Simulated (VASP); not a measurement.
# CdSe (zincblende type) (F-43m) in VASP: notebook

The runs below take CdSe (zincblende type) through single point, with LDA.

All numbers are computed with VASP 6.6.1; they aren't measurements. Logs are shortened: lines on timing, memory, paths and dates and some standing lists are left out, and cuts for length are marked.

## (1) The cell of the first run

The structure is cubic, space group F-43m (No. 216). Conventional cell: a = 5.068 Å, b = 5.068 Å, c = 5.068 Å, α = 90.00°, β = 90.00°, γ = 90.00°. Cd (site symmetry -43m) has 4 Se at 2.19 Å within 2.9 Å. Within 2.9 Å of Se (site symmetry -43m) lie 4 Cd at 2.19 Å.

## (2) Single point, LDA

INCAR

```
SYSTEM = CdSe
PREC = Accurate
ENCUT = 500
EDIFF = 1E-6
ISMEAR = -1
SIGMA = 0.05
LREAL = .False.
LASPH = .True.
NELM = 120
ALGO = Normal
ISIF = 2
LWAVE = .False.
LCHARG = .False.
GGA = CA
NBANDS = 16
GGA_COMPAT = .False.
```

KPOINTS

```
Automatic mesh
0
Gamma
  18 18 18
  0 0 0
```

POSCAR

```
CdSe
1.0
    0.0000000000      2.5339933858      2.5339933858
    2.5339933858      0.0000000000      2.5339933858
    2.5339933858      2.5339933858      0.0000000000
Cd Se
1 1
Direct
    0.0000000000      0.0000000000      0.0000000000
    0.2500000000      0.2500000000      0.2500000000
```

Potentials or basis: VASP PAW LDA potentials, release 64 (Cd, Se).

The run is started by

```
> cat potpaw_LDA.64/Cd/POTCAR potpaw_LDA.64/Se/POTCAR > POTCAR
> mpirun -np 1 vasp_std > vasp.out
```

OUTCAR:

```text
SYSTEM = CdSe
   PREC = Accurate
   ENCUT = 500
   EDIFF = 1E-6
   ISMEAR = -1
   LREAL = .False.
   LASPH = .True.
   NELM = 120
   ISIF = 2
   GGA = CA

 ion  position               nearest neighbor table
   1  0.000  0.000  0.000-   2 2.19   2 2.19   2 2.19   2 2.19
   2  0.250  0.250  0.250-   1 2.19   1 2.19   1 2.19   1 2.19

  LATTYP: Found a face centered cubic cell.
 ALAT       =     5.0679867716

  Lattice vectors:

 A1 = (   0.0000000000,   2.5339933858,   2.5339933858)
 A2 = (   2.5339933858,   0.0000000000,   2.5339933858)
 A3 = (   2.5339933858,   2.5339933858,   0.0000000000)

Analysis of symmetry for initial positions (statically):
=====================================================================
 Subroutine PRICEL returns:
 Original cell was already a primitive cell.

 Routine SETGRP: Setting up the symmetry group for a
 face centered cubic supercell.

 Subroutine GETGRP returns: Found 24 space group operations
 (whereof 24 operations were pure point group operations)
 out of a pool of 48 trial point group operations.

The static configuration has the point symmetry T_d .

Analysis of symmetry for dynamics (positions and initial velocities):
=====================================================================
 Subroutine PRICEL returns:
 Original cell was already a primitive cell.

 Routine SETGRP: Setting up the symmetry group for a
 face centered cubic supercell.

 Subroutine GETGRP returns: Found 24 space group operations
 (whereof 24 operations were pure point group operations)
 out of a pool of 48 trial point group operations.

The dynamic configuration has the point symmetry T_d .

 Subroutine INISYM returns: Found 24 space group operations
 (whereof 24 operations are pure point group operations),
 and found     1 'primitive' translations

----------------------------------------------------------------------------------------

                                     Primitive cell

  volume of cell :      32.5422

  direct lattice vectors                    reciprocal lattice vectors
     0.000000000  2.533993386  2.533993386    -0.197317011  0.197317011  0.197317011
     2.533993386  0.000000000  2.533993386     0.197317011 -0.197317011  0.197317011
     2.533993386  2.533993386  0.000000000     0.197317011  0.197317011 -0.197317011

  length of vectors
[... 80 lines left out ...]
   ENCUT  =  500.0 eV  36.75 Ry    6.06 a.u.   6.53  6.53  6.53*2*pi/ulx,y,z
   NELM   =    120;   NELMIN=  2; NELMDL= -5     # of ELM steps
   EDIFF  = 0.1E-05   stopping-criterion for ELM
   LREAL  =      F    real-space projection
   EDIFFG = 0.1E-04   stopping-criterion for IOM
   NSW    =      0    number of steps for IOM
   IBRION =     -1    ionic relax: 0-MD 1-quasi-New 2-CG
   NFREE  =      0    steps in history (QN), initial steepest desc. (CG)
   ISIF   =      2    stress and relaxation
   ISYM   =      2    0-nonsym 1-usesym 2-fastsym
   POTIM  = 0.5000    time-step for ionic-motion
   TEBEG  =    0.0;   TEEND  =   0.0 temperature during run
   PSTRESS=    0.0 pullay stress
   NELECT =      18.0000    total number of electrons
   NUPDOWN=      -1.0000    fix difference up-down
   EMIN   =  10.00;   EMAX   =-10.00  energy-range for DOS
   EFERMI =   0.00;   METHOD = LEGACY
   ISMEAR =    -1;   SIGMA  =   0.05  broadening in eV -4-tet -1-fermi 0-gaus
   EFERMI_NEDOS =   21; number of points for ismear=-14 and -15
   IALGO  =     38    algorithm
   IMIX   =      4    mixing-type and parameters
     AMIX     =   0.40;   BMIX     =  1.00
     AMIX_MAG =   1.60;   BMIX_MAG =  1.00
  volume/ion in A,a.u.               =      16.27       109.80
  Fermi-wavevector in a.u.,A,eV,Ry     =   1.343848  2.539505 24.571139  1.805928
  Thomas-Fermi vector in A             =   2.471889
   LORBIT       =      0    0 simple, 1 ext, 2 COOP (PROOUT), +10 PAW based schemes
   GGA     = CA    functional components
   LHFCALC =     F    Hartree Fock is set to
   AEXX    =    0.0000 exact exchange contribution
   IVDW    =     0    specifies the selected vdW correction
   LEPSILON=     F    determine dielectric tensor
   LRPA    =     F    only Hartree local field effects (RPA)
 non-spin polarized calculation
  energy-cutoff  :      500.00
  volume of cell :       32.54
 maximum number of plane-waves:       869
 NGX is ok and might be reduce to    28

 number of electron      17.9999999 magnetization

 Free energy of the ion-electron system (eV)
  ---------------------------------------------------
  ext. energy  EPLUGINS =         0.00000000
  ---------------------------------------------------
  free energy    TOTEN  =        -2.47220540 eV

  energy without entropy =       -2.47220540  energy(sigma->0) =       -2.47220540

 E-fermi :   8.0270     XC(G=0): -11.9469

 val. band max:        7.3655654852   @ k =   0.0000   0.0000   0.0000
 cond. band min:       8.5818261057   @ k =   0.0000   0.0000   0.0000
 fundamental gap:      1.2162606205
 Fermi energy:         8.0269697144

 k-point     1 :       0.0000    0.0000    0.0000
  band No.  band energies     occupation
      1     -10.3044      2.00000
      2      -4.5974      2.00000
      3      -4.5974      2.00000
      4      -4.5974      2.00000
      5      -3.2947      2.00000
      6      -3.2947      2.00000
[... 433 lines left out ...]
      3      -4.4153      2.00000
      4      -4.3302      2.00000
      5      -3.3356      2.00000
      6      -3.2632      2.00000
[... 8 lines left out ...]
     15      18.1576      0.00000
     16      18.5370      0.00000

 [... further k-points ...]

------------------------ aborting loop because EDIFF is reached ----------------------------------------

  FORCE on cell =-STRESS in cart. coord.  units (eV):
  Direction    XX          YY          ZZ          XY          YZ          ZX
  --------------------------------------------------------------------------------------
  -------------------------------------------------------------------------------------
  Total       20.6170635     20.6170635     20.6170635      0.0000000     -0.0000000     -0.0000000
  in kB     1015.0582478   1015.0582478   1015.0582478      0.0000000     -0.0000000     -0.0000000
  external PRESSURE =    1015.0582478 kB  Pullay stress =       0.0000000 kB

 VOLUME and BASIS-vectors are now :
 -----------------------------------------------------------------------------
  energy-cutoff  :      500.00
  volume of cell :       32.54
      direct lattice vectors                 reciprocal lattice vectors
     0.000000000  2.533993386  2.533993386    -0.197317011  0.197317011  0.197317011
     2.533993386  0.000000000  2.533993386     0.197317011 -0.197317011  0.197317011
     2.533993386  2.533993386  0.000000000     0.197317011  0.197317011 -0.197317011

 POSITION                                       TOTAL-FORCE (eV/Angst)
 -----------------------------------------------------------------------------------
      0.00000      0.00000      0.00000         0.000000     -0.000000     -0.000000
      1.26700      1.26700      1.26700        -0.000000      0.000000      0.000000
 -----------------------------------------------------------------------------------
    total drift:                                0.000000      0.000000      0.000000

  FREE ENERGIE OF THE ION-ELECTRON SYSTEM (eV)
  ---------------------------------------------------
  free  energy   TOTEN  =        -2.4722054035 eV

  energy  without entropy=       -2.4722053959  energy(sigma->0) =       -2.47220540
```

Wall time 86 s (1 thread of Intel Xeon (Emerald Rapids), shared host); peak memory 0.22 GiB.

Results:

- Free energy: -2.4722 eV
- Pressure: 101.5 GPa
- Band gap on the k mesh: 1.22 eV

Caveat: the cell stands under pressure. A k mesh can miss the band edges.

## (3) Single point, LDA (12.20 Å³/atom)

This run uses another cell than the first one, of 12.20 Å³/atom.

INCAR

```
SYSTEM = CdSe
ALGO     = Normal         ! electronic algorithm
EDIFF    = 1E-6           ! SCF threshold, eV
ENCUT    = 500            ! plane-wave cutoff, eV
GGA_COMPAT= .FALSE.      
ISIF     = 2              ! what is computed and relaxed
ISMEAR   = -1             ! smearing method
LASPH    = .TRUE.         ! aspherical terms in the spheres
LCHARG   = .TRUE.         ! write CHGCAR
LELF     = .TRUE.         ! ELF
LREAL    = .FALSE.        ! projectors in reciprocal space
LVHAR    = .TRUE.       
LWAVE    = .FALSE.        ! write WAVECAR
NBANDS   = 16             ! bands
NELM     = 120            ! most SCF steps
PREC     = Accurate       ! precision mode
SIGMA    = 0.05           ! smearing width, eV
```

KPOINTS

```
k-points
0
G
  12 12 12
  0 0 0
```

POSCAR

```
CdSe
1.0
    0.0000000000      2.3022857817      2.3022857817
    2.3022857817      0.0000000000      2.3022857817
    2.3022857817      2.3022857817      0.0000000000
Cd Se
1 1
Direct
    0.0000000000      0.0000000000      0.0000000000
    0.2500000000      0.2500000000      0.2500000000
```

Potentials or basis: VASP PAW LDA potentials, release 64 (Cd, Se).

The run is started by

```
> cat potpaw_LDA.64/Cd/POTCAR potpaw_LDA.64/Se/POTCAR > POTCAR
> mpirun -np 1 vasp_std > vasp.out
```

Wall time 19 s (1 thread of AMD EPYC 7R13 (Zen 3), shared host); peak memory 0.12 GiB.

Results (log left out):

```yaml
Free_energy: 6.8975 eV
Pressure: 308.8 GPa
Band_gap_on_the_k_mesh: 0.55 eV (least direct gap 1.07 eV)
```

Levels at points of the mesh, in eV from the valence-band top:
```csv
k point,band 5,band 6,band 7,band 8,band 9,band 10,band 11,band 12,band 13,band 14
"(0.00, 0.00, 0.00)",-14.01,-14.01,0.00,0.00,0.00,1.07,4.21,4.21,4.21,10.84
"(0.50, 0.00, 0.00)",-13.82,-13.47,-11.94,-3.09,-3.09,1.63,5.04,5.04,7.30,13.98
"(0.50, 0.50, 0.00)",-13.60,-12.55,-9.77,-7.17,-7.17,0.55,1.75,12.05,14.90,14.90
```

Caveat: the cell stands under pressure; semilocal functionals underestimate gaps, and a narrow one can read as zero. A k mesh can miss the band edges.

(Continued in part 2 of 2.)
